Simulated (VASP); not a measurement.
# BePd3O4 (P4/mmm) in VASP: further runs

BePd3O4 is run at these levels: PBE; tasks: relaxation of cell and atoms, single point.

All numbers are computed with VASP 6.6.1; they aren't measurements. Logs are shortened: lines on timing, memory, paths and dates and some standing lists are left out, and cuts for length are marked.

## (1) The cell of the first run

The structure is tetragonal, space group P4/mmm (No. 123). Conventional cell: a = 3.266 Å, b = 3.266 Å, c = 8.107 Å, α = 90.00°, β = 90.00°, γ = 90.00°. Within 3.8 Å of Be (site symmetry 4/mmm) lie 8 Pd at 2.86 Å and 8 O at 3.21 Å and 4 Be at 3.27 Å. Within 2.6 Å of Pd (site symmetry 4mm) lie 4 O at 1.96 Å. Pd (site symmetry 4/mmm) has 8 O at 2.08 Å within 2.8 Å. Within 2.6 Å of O (site symmetry 2mm) lie 4 Pd at 1.96 to 2.08 Å and 5 O at 2.31 to 2.58 Å.

## (2) Relaxation of cell and atoms, PBE

File INCAR:

```
PREC     = Accurate       # precision mode
ENCUT    = 600            # plane-wave cutoff, eV
EDIFF    = 1E-6           # SCF threshold, eV
ISMEAR   = 0              # smearing method
SIGMA    = 0.1            # smearing width, eV
LREAL    = F              # projectors in reciprocal space
LASPH    = T              # aspherical terms in the spheres
NELM     = 60             # most SCF steps
ALGO     = Normal         # electronic algorithm
ISIF     = 3              # what is computed and relaxed
LWAVE    = F              # write WAVECAR
LCHARG   = F              # write CHGCAR
GGA      = PE             # functional
IBRION   = 2              # ionic algorithm
NSW      = 90             # ionic steps
EDIFFG   = -0.04          # ionic threshold
```

File KPOINTS:

```
regular mesh
0
Gamma
  6 6 2
```

File POSCAR:

```
BePd3O4
1.0
    3.2659192285      0.0000000000      0.0000000000
    0.0000000000      3.2659192285      0.0000000000
    0.0000000000      0.0000000000      8.1072526276
Be Pd O
1 3 4
Direct
    0.0000000000      0.0000000000      0.5000000000
    0.5000000000      0.5000000000      0.2923300000
    0.5000000000      0.5000000000      0.7076700000
    0.0000000000      0.0000000000      0.0000000000
    0.0000000000      0.5000000000      0.1591200000
    0.5000000000      0.0000000000      0.1591200000
    0.0000000000      0.5000000000      0.8408800000
    0.5000000000      0.0000000000      0.8408800000
```

Potentials or basis: VASP PAW PBE potentials, release 64 (Be, Pd, O).

Started as:

```bash
> cat potpaw_PBE.64/Be/POTCAR potpaw_PBE.64/Pd/POTCAR potpaw_PBE.64/O/POTCAR > POTCAR
> mpirun -np 1 vasp_std > vasp.out
```

OUTCAR:

```text
PREC = Accurate
   ENCUT = 600
   EDIFF = 1E-6
   ISMEAR = 0
   LREAL = F
   LASPH = T
   NELM = 60
   ISIF = 3
   GGA = PE
   IBRION = 2
   NSW = 90
   EDIFFG = -0.04

 ion  position               nearest neighbor table
   1  0.000  0.000  0.500-   2 2.86   3 2.86   2 2.86   3 2.86   2 2.86   3 2.86   2 2.86   3 2.86

   2  0.500  0.500  0.292-   5 1.96   6 1.96   6 1.96   5 1.96   1 2.86   1 2.86   1 2.86   1 2.86
                             4 3.31   4 3.31   4 3.31   4 3.31   3 3.37
   3  0.500  0.500  0.708-   7 1.96   8 1.96   8 1.96   7 1.96   1 2.86   1 2.86   1 2.86   1 2.86
                             4 3.31   4 3.31   4 3.31   4 3.31   2 3.37
   4  0.000  0.000  0.000-   5 2.08   6 2.08   7 2.08   8 2.08   5 2.08   7 2.08   6 2.08   8 2.08
                             2 3.31   3 3.31   2 3.31   3 3.31   2 3.31   3 3.31   2 3.31   3 3.31
   5  0.000  0.500  0.159-   2 1.96   2 1.96   4 2.08   4 2.08
   6  0.500  0.000  0.159-   2 1.96   2 1.96   4 2.08   4 2.08
   7  0.000  0.500  0.841-   3 1.96   3 1.96   4 2.08   4 2.08
   8  0.500  0.000  0.841-   3 1.96   3 1.96   4 2.08   4 2.08

  LATTYP: Found a simple tetragonal cell.
 ALAT       =     3.2659192285
 C/A-ratio  =     2.4823800163

  Lattice vectors:

 A1 = (   3.2659192285,   0.0000000000,   0.0000000000)
 A2 = (   0.0000000000,   3.2659192285,   0.0000000000)
 A3 = (   0.0000000000,   0.0000000000,   8.1072526276)

Analysis of symmetry for initial positions (statically):
=====================================================================
 Subroutine PRICEL returns:
 Original cell was already a primitive cell.

 Routine SETGRP: Setting up the symmetry group for a
 simple tetragonal supercell.

 Subroutine GETGRP returns: Found 16 space group operations
 (whereof 16 operations were pure point group operations)
 out of a pool of 16 trial point group operations.

The static configuration has the point symmetry D_4h.

Analysis of symmetry for dynamics (positions and initial velocities):
=====================================================================
 Subroutine PRICEL returns:
 Original cell was already a primitive cell.

 Routine SETGRP: Setting up the symmetry group for a
 simple tetragonal supercell.

 Subroutine GETGRP returns: Found 16 space group operations
 (whereof 16 operations were pure point group operations)
 out of a pool of 16 trial point group operations.

The dynamic configuration has the point symmetry D_4h.

 Subroutine INISYM returns: Found 16 space group operations
 (whereof 16 operations are pure point group operations),
 and found     1 'primitive' translations

[... 124 lines left out ...]
  Thomas-Fermi vector in A             =   2.537709
   LORBIT       =      0    0 simple, 1 ext, 2 COOP (PROOUT), +10 PAW based schemes
   GGA     = PE    functional components
   LHFCALC =     F    Hartree Fock is set to
   AEXX    =    0.0000 exact exchange contribution
   IVDW    =     0    specifies the selected vdW correction
   LEPSILON=     F    determine dielectric tensor
   LRPA    =     F    only Hartree local field effects (RPA)
 conjugate gradient relaxation of ions
 non-spin polarized calculation
 Gauss-broadening in eV      SIGMA  =   0.10
  energy-cutoff  :      600.00
  volume of cell :       86.47
 maximum number of plane-waves:      2937
 NGX is ok and might be reduce to    28

--------------------------------------- Ionic step        1  -------------------------------------------

 number of electron      56.0000025 magnetization

 Free energy of the ion-electron system (eV)
  ---------------------------------------------------
  ext. energy  EPLUGINS =         0.00000000
  ---------------------------------------------------
  free energy    TOTEN  =       -35.03510830 eV

  energy without entropy =      -35.00451557  energy(sigma->0) =      -35.01981194

------------------------ aborting loop because EDIFF is reached ----------------------------------------

  FORCE on cell =-STRESS in cart. coord.  units (eV):
  Direction    XX          YY          ZZ          XY          YZ          ZX
  --------------------------------------------------------------------------------------
  -------------------------------------------------------------------------------------
  Total       23.3485916     23.3485916     12.1103599      0.0000000     -0.0000000     -0.0000000
  in kB      432.6001697    432.6001697    224.3794340      0.0000000     -0.0000000     -0.0000000
  external PRESSURE =     363.1932578 kB  Pullay stress =       0.0000000 kB
[... 29 lines left out ...]
--------------------------------------- Ionic step        2  -------------------------------------------

 number of electron      55.9999976 magnetization

 E-fermi :   3.1653     XC(G=0): -10.3178

 val. band max:        3.1642089774   @ k =   0.0000   0.0000   0.5000
 cond. band min:       3.1719202441   @ k =   0.1667   0.0000   0.0000
 fundamental gap:      0.0077112667
 Fermi energy:         3.1652775459

 k-point     1 :       0.0000    0.0000    0.0000
  band No.  band energies     occupation
      1     -14.8436      2.00000
      2     -14.3549      2.00000
      3     -13.4327      2.00000
      4     -13.0278      2.00000
      5      -2.4189      2.00000
      6      -2.0074      2.00000
[... 786 lines left out ...]
  FREE ENERGIE OF THE ION-ELECTRON SYSTEM (eV)
  ---------------------------------------------------
  free  energy   TOTEN  =       -37.1162420248 eV

  energy  without entropy=      -37.0690884981  energy(sigma->0) =      -37.09266526

[... ionic steps 4 to 11 ...]

--------------------------------------- Ionic step       12  -------------------------------------------

 number of electron      55.9999995 magnetization

------------------------ aborting loop because EDIFF is reached ----------------------------------------
[... 79 lines left out ...]
--------------------------------------- Ionic step       14  -------------------------------------------

 number of electron      55.9999996 magnetization

 Free energy of the ion-electron system (eV)
  ---------------------------------------------------
  ext. energy  EPLUGINS =         0.00000000
  ---------------------------------------------------
  free energy    TOTEN  =       -37.94225352 eV

  energy without entropy =      -37.90963917  energy(sigma->0) =      -37.92594635

 E-fermi :   6.5361     XC(G=0): -11.7563

 val. band max:        6.5290133212   @ k =   0.1667   0.1667   0.5000
 cond. band min:       6.5482606128   @ k =   0.3333   0.3333   0.0000
 fundamental gap:      0.0192472916
 Fermi energy:         6.5360714406

 k-point     1 :       0.0000    0.0000    0.0000
  band No.  band energies     occupation
      1     -13.3762      2.00000
      2     -12.6466      2.00000
      3     -11.1646      2.00000
      4     -10.5236      2.00000
      5      -1.1766      2.00000
      6      -0.6195      2.00000
[... 744 lines left out ...]
  FREE ENERGIE OF THE ION-ELECTRON SYSTEM (eV)
  ---------------------------------------------------
  free  energy   TOTEN  =       -37.9422535174 eV

  energy  without entropy=      -37.9096391749  energy(sigma->0) =      -37.92594635

 reached required accuracy - stopping structural energy minimisation
```

CONTCAR:

```text
BePd3O4
   1.00000000000000
     3.4433151255654835    0.0000000000000000   -0.0000000000000000
     0.0000000000000000    3.4433151255654835    0.0000000000000000
     0.0000000000000000   -0.0000000000000000    7.7430408789008123
  Be              Pd              O
     1     3     4
Direct
     0.0000000000000000    0.0000000000000000    0.5000000000000000
     0.5000000000000000    0.5000000000000000    0.3353079647126754
     0.5000000000000000    0.5000000000000000    0.6646920352873248
     0.0000000000000000    0.0000000000000000    0.0000000000000000
     0.0000000000000000    0.5000000000000000    0.1628796538475483
     0.5000000000000000    0.0000000000000000    0.1628796538475483
     0.0000000000000000    0.5000000000000000    0.8371203461524517
     0.5000000000000000    0.0000000000000000    0.8371203461524517

  0.00000000E+00  0.00000000E+00  0.00000000E+00
  0.00000000E+00  0.00000000E+00  0.00000000E+00
  0.00000000E+00  0.00000000E+00  0.00000000E+00
  0.00000000E+00  0.00000000E+00  0.00000000E+00
  0.00000000E+00  0.00000000E+00  0.00000000E+00
  0.00000000E+00  0.00000000E+00  0.00000000E+00
  0.00000000E+00  0.00000000E+00  0.00000000E+00
  0.00000000E+00  0.00000000E+00  0.00000000E+00
```

It took 9 min on 1 thread of Intel Xeon Platinum 8559C (Emerald Rapids), shared host; peak memory 0.27 GiB.

Results:

```yaml
Free_energy: -37.9423 eV
Relaxed_volume: 11.48 Å³/atom
Relaxed_cell: a = 3.443 Å, b = 3.443 Å, c = 7.743 Å, α = 90.00°, β = 90.00°, γ = 90.00°
Space_group_after_relaxing_to_0.1_Å: P4/mmm (No. 123)
Energy_gained_by_relaxing: 363.4 meV/atom
Ionic_steps: 14
Pressure_after_relaxing: 0.0 GPa
Largest_force_after_relaxing: 0.005 eV/Å
Band_gap_on_the_k_mesh: zero (bands 28 and 29 overlap by 0.73 eV)
```

Forces on the atoms (eV/Å):
```
Be   0.000  0.000  0.000
Pd   0.000  0.000 -0.003
Pd   0.000  0.000  0.003
Pd   0.000  0.000  0.000
O    0.000  0.000 -0.005
O    0.000  0.000 -0.005
O    0.000  0.000  0.005
O    0.000  0.000  0.005
```

Stress tensor (GPa, compression positive):
```
-0.06  0.00  0.00
 0.00 -0.06  0.00
 0.00  0.00  0.07
```

Step by step:
```tsv
step	energy change (eV)	largest force (eV/Å)	pressure (GPa)	volume (Å³)
1	0.0000	5.5739	36.32	86.47
2	-0.1123	0.7912	-23.35	120.76
3	-2.0811	1.1537	-6.28	101.02
4	-2.0856	1.2665	-5.29	100.42
5	-2.0859	1.3220	-4.78	100.13
6	-2.5124	1.3450	-3.25	96.90
7	-2.7466	0.7100	1.35	92.54
8	-2.7501	0.7655	0.58	93.09
9	-2.8533	0.4093	-0.81	92.76
10	-2.8563	0.3668	-0.99	92.70
11	-2.9057	0.0377	0.66	91.50
12	-2.9059	0.0142	0.80	91.41
13	-2.9059	0.0226	-0.79	92.21
14	-2.9071	0.0052	-0.02	91.80
```

Final structure:
```
Be Pd O
1.0
     3.44332    0.00000    0.00000
     0.00000    3.44332    0.00000
     0.00000    0.00000    7.74304
Be Pd O
1 3 4
Direct
  0.00000 0.00000 0.50000
  0.50000 0.50000 0.33531
  0.50000 0.50000 0.66469
  0.00000 0.00000 0.00000
  0.00000 0.50000 0.16288
  0.50000 0.00000 0.16288
  0.00000 0.50000 0.83712
  0.50000 0.00000 0.83712
```

Levels at points of the mesh, in eV from the Fermi level:
```tsv
k point	band 25	band 26	band 27	band 28	band 29	band 30	band 31	band 32
(0.00, 0.00, 0.00)	-0.84	-0.84	0.16	0.25	0.25	0.86	0.86	1.09
(0.50, 0.00, 0.00)	-1.69	-1.41	-1.02	-0.78	-0.48	0.12	0.75	1.03
(0.50, 0.50, 0.00)	-1.34	-1.06	-0.29	-0.29	0.19	0.38	0.90	2.67
(0.00, 0.00, 0.50)	-0.87	-0.87	-0.07	0.05	0.05	0.80	0.80	1.18
(0.50, 0.00, 0.50)	-1.73	-1.04	-0.90	-0.73	-0.41	0.35	0.54	1.00
(0.50, 0.50, 0.50)	-1.29	-1.06	-0.90	-0.90	0.25	0.32	0.90	2.67
```

Caveat: the k points lie up to 0.41 Å⁻¹ apart in the final cell, too coarse for converged energies and pressures of a metal.

## (3) Single point, PBE

This run uses another cell than the first one, of 11.53 Å³/atom.

File INCAR:

```
SYSTEM = BePd3O4
  PREC = Accurate
  ENCUT = 520
  EDIFF = 1E-6
  ISMEAR = 0
  SIGMA = 0.1
  LREAL = .False.
  LASPH = .True.
  NELM = 80
  ALGO = Normal
  ISIF = 2
  LWAVE = .False.
  LCHARG = .True.
  GGA = PE
  LELF = .True.
  LVHAR = .True.
  NBANDS = 38
```

File KPOINTS:

```
Automatic mesh
0
Gamma
  12 12 6
  0 0 0
```

File POSCAR:

```
BePd3O4
1.0
    3.4630148415      0.0000000000      0.0000000000
    0.0000000000      3.4630148415      0.0000000000
    0.0000000000      0.0000000000      7.6897924786
Be Pd O
1 3 4
Direct
    0.0000000000      0.0000000000      0.5000000000
    0.5000000000      0.5000000000      0.3340119406
    0.5000000000      0.5000000000      0.6659880594
    0.0000000000      0.0000000000      0.0000000000
    0.0000000000      0.5000000000      0.1643003255
    0.5000000000      0.0000000000      0.1643003255
    0.0000000000      0.5000000000      0.8356996745
    0.5000000000      0.0000000000      0.8356996745
```

Potentials or basis: VASP PAW PBE potentials, release 64 (Be, Pd, O).

Started as:

```bash
> cat potpaw_PBE.64/Be/POTCAR potpaw_PBE.64/Pd/POTCAR potpaw_PBE.64/O/POTCAR > POTCAR
> mpirun -np 1 vasp_std > vasp.out
```

OUTCAR:

```text
SYSTEM = BePd3O4
   PREC = Accurate
   ENCUT = 520
   EDIFF = 1E-6
   ISMEAR = 0
   LREAL = .False.
   LASPH = .True.
   NELM = 80
   ISIF = 2
   GGA = PE

 ion  position               nearest neighbor table
   1  0.000  0.000  0.500-   2 2.76   3 2.76   2 2.76   3 2.76   2 2.76   3 2.76   2 2.76   3 2.76

   2  0.500  0.500  0.334-   5 2.17   6 2.17   6 2.17   5 2.17   3 2.55   1 2.76   1 2.76   1 2.76
                             1 2.76
   3  0.500  0.500  0.666-   7 2.17   8 2.17   8 2.17   7 2.17   2 2.55   1 2.76   1 2.76   1 2.76
                             1 2.76
   4  0.000  0.000  0.000-   5 2.14   6 2.14   7 2.14   8 2.14   5 2.14   7 2.14   6 2.14   8 2.14

   5  0.000  0.500  0.164-   4 2.14   4 2.14   2 2.17   2 2.17
   6  0.500  0.000  0.164-   4 2.14   4 2.14   2 2.17   2 2.17
   7  0.000  0.500  0.836-   4 2.14   4 2.14   3 2.17   3 2.17
   8  0.500  0.000  0.836-   4 2.14   4 2.14   3 2.17   3 2.17

  LATTYP: Found a simple tetragonal cell.
 ALAT       =     3.4630148415
 C/A-ratio  =     2.2205485193

  Lattice vectors:

 A1 = (   3.4630148415,   0.0000000000,   0.0000000000)
[... 198 lines left out ...]
  band No.  band energies     occupation
      1     -13.4029      2.00000
      2     -12.6924      2.00000
      3     -11.2626      2.00000
      4     -10.6469      2.00000
      5      -1.1892      2.00000
      6      -0.6187      2.00000
[... 973 lines left out ...]
     37      15.2397      0.00000
     38      16.6614      0.00000

 [... further k-points ...]

------------------------ aborting loop because EDIFF is reached ----------------------------------------

  FORCE on cell =-STRESS in cart. coord.  units (eV):
  Direction    XX          YY          ZZ          XY          YZ          ZX
  --------------------------------------------------------------------------------------
  -------------------------------------------------------------------------------------
  Total       -0.0583859     -0.0583859     -0.1694687      0.0000000      0.0000000     -0.0000000
  in kB       -1.0143666     -1.0143666     -2.9442643      0.0000000      0.0000000     -0.0000000
  external PRESSURE =      -1.6576659 kB  Pullay stress =       0.0000000 kB

 VOLUME and BASIS-vectors are now :
 -----------------------------------------------------------------------------
  energy-cutoff  :      520.00
  volume of cell :       92.22
      direct lattice vectors                 reciprocal lattice vectors
     3.463014842  0.000000000  0.000000000     0.288765727  0.000000000  0.000000000
     0.000000000  3.463014842  0.000000000     0.000000000  0.288765727  0.000000000
     0.000000000  0.000000000  7.689792479     0.000000000  0.000000000  0.130042521

 POSITION                                       TOTAL-FORCE (eV/Angst)
 -----------------------------------------------------------------------------------
      0.00000      0.00000      3.84490        -0.000000     -0.000000     -0.000000
      1.73151      1.73151      2.56848        -0.000000      0.000000      0.013872
      1.73151      1.73151      5.12131        -0.000000     -0.000000     -0.013872
      0.00000      0.00000      0.00000        -0.000000     -0.000000     -0.000000
      0.00000      1.73151      1.26344         0.000000     -0.000000      0.014121
      1.73151      0.00000      1.26344         0.000000      0.000000      0.014121
      0.00000      1.73151      6.42636        -0.000000      0.000000     -0.014121
      1.73151      0.00000      6.42636        -0.000000      0.000000     -0.014121
 -----------------------------------------------------------------------------------
    total drift:                                0.000000     -0.000000      0.000000

  FREE ENERGIE OF THE ION-ELECTRON SYSTEM (eV)
  ---------------------------------------------------
  free  energy   TOTEN  =       -37.9642065912 eV

  energy  without entropy=      -37.9366340427  energy(sigma->0) =      -37.95042032
```

Run time: 4.5 min. Hardware: 1 thread of Intel Xeon Platinum 8559C (Emerald Rapids), shared host; peak memory 0.43 GiB.

What came out:

* Free energy: -37.9642 eV
* Pressure: -0.2 GPa
* Largest force: 0.014 eV/Å
* Band gap on the k mesh: zero (bands 28 and 29 overlap by 0.85 eV)

Forces in eV/Å, atoms in the order of the input:
```
Be   0.000  0.000  0.000
Pd   0.000  0.000  0.014
Pd   0.000  0.000 -0.014
Pd   0.000  0.000  0.000
O    0.000  0.000  0.014
O    0.000  0.000  0.014
O    0.000  0.000 -0.014
O    0.000  0.000 -0.014
```
